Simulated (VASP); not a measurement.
Here is a VASP 6.6.1 calculation.

The input INCAR:

```
ALGO = Normal
DIPOL = 0.5 0.5 0.482
EDIFF = 1E-6
ENCUT = 520
GGA_COMPAT = F
IDIPOL = 3
ISIF = 2
ISMEAR = 0
LASPH = T
LCHARG = F
LDIPOL = T
LREAL = F
LWAVE = F
NBANDS = 76
NELM = 120
NELMDL = -8
PREC = Accurate
SIGMA = 0.1
```

File KPOINTS:

```
k-points
0
Gamma
  6 12 1
```

POSCAR

```
Rh8CO
1.0
    5.3085184768      0.0000000000      0.0000000000
   -1.3271296192      2.2986559287      0.0000000000
    0.0000000000      0.0000000000     26.6515807791
Rh C O
8 1 1
Direct
    0.3333333333      0.3333333333      0.3189304256
    0.8333333333      0.3333333333      0.3189304256
    0.6666666667      0.6666666667      0.4002461873
    0.1666666667      0.6666666667      0.4002461873
   -0.0015609865     -0.0015609865      0.4801489382
    0.5011622926      0.0011622926      0.4806482510
    0.3275807567      0.3275807567      0.5671429178
    0.8294637608      0.3294637608      0.5601472576
    0.3342095718      0.8342095718      0.6227836588
    0.3410496683      0.8410496683      0.6662857135
```

Potentials or basis: VASP PAW LDA potentials, release 64 (Rh_pv, C, O).

The run is started by

```console
$ cat potpaw_LDA.64/Rh_pv/POTCAR potpaw_LDA.64/C/POTCAR potpaw_LDA.64/O/POTCAR > POTCAR
$ mpirun -np 1 vasp_std > vasp.out
```

(1) What does it give for the largest force?

(2) Predict the band gap on the k mesh.

## Answers

(1) 0.900 eV/Å.

(2) zero (bands 65 and 66 overlap by 1.60 eV).

Time and hardware: the LDA single point behind this (10 atoms in its input) took 56 min of wall time on one MPI rank of Intel Xeon 8259CL. The host was shared with other jobs, which can slow a run.
